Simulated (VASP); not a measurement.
Input of a VASP 6.6.1 run:

POSCAR

```
ZnS
1.0
    2.6675717411      2.6675717411      0.0000000000
   -2.6675717411      2.6675717411      0.0000000000
    0.0000000000      2.6675717411      2.7106840116
Zn S
1 1
Direct
    0.7500000000      0.2500000000      0.5000000000
    0.0000000000      0.0000000000      0.0000000000
```

File INCAR.step1:

```
ALGO     = Normal         # electronic algorithm
EDIFF    = 1E-4           # SCF threshold, eV
ENCUT    = 520            # plane-wave cutoff, eV
GGA      = PE             # functional
ISMEAR   = 0              # smearing method
LASPH    = T              # aspherical terms in the spheres
LCHARG   = F              # write CHGCAR
LREAL    = F              # projectors in reciprocal space
LWAVE    = T              # write WAVECAR
NBANDS   = 16             # bands
NELM     = 100            # most SCF steps
PREC     = Accurate       # precision mode
SIGMA    = 0.01           # smearing width, eV
```

File INCAR.step2:

```
ALGO     = Normal         # electronic algorithm
EDIFF    = 1E-7           # SCF threshold, eV
ENCUT    = 520            # plane-wave cutoff, eV
ISIF     = 2              # what is computed and relaxed
ISMEAR   = 0              # smearing method
ISTART   = 1            
LASPH    = T              # aspherical terms in the spheres
LCHARG   = F              # write CHGCAR
LMIXTAU  = T            
LREAL    = F              # projectors in reciprocal space
LWAVE    = F              # write WAVECAR
METAGGA  = R2SCAN         # meta-GGA
NBANDS   = 16             # bands
NELM     = 100            # most SCF steps
PREC     = Accurate       # precision mode
SIGMA    = 0.01           # smearing width, eV
```

File KPOINTS:

```
k-points
0
Gamma
  8 8 8
```

Potentials or basis: VASP PAW PBE potentials, release 64 (Zn, S).

Run with:

```sh
$ cat potpaw_PBE.64/Zn/POTCAR potpaw_PBE.64/S/POTCAR > POTCAR
$ cp INCAR.step1 INCAR
$ mpirun -np 1 vasp_std > vasp.out
$ cp INCAR.step2 INCAR
$ mpirun -np 1 vasp_std > vasp.out
```

Question: Estimate the band gap on the k mesh.

Answer: 2.76 eV.

Question: What does it give for the pressure?

Answer: 1.2 GPa.

Stress tensor (GPa, compression positive):
```
1.38 0.00 0.00
0.00 1.38 0.00
0.00 0.00 0.73
```

Caveat: the cell differs from its parent crystal (in-plane strain -0.01); the PAW data sets were made with another functional, which shifts forces and pressure a little.

The r2SCAN single point behind this (2 atoms in its input) took 2.7 min of wall time on one MPI rank of AMD EPYC 7R13 (Zen 3). The host was shared, so the time is rough.
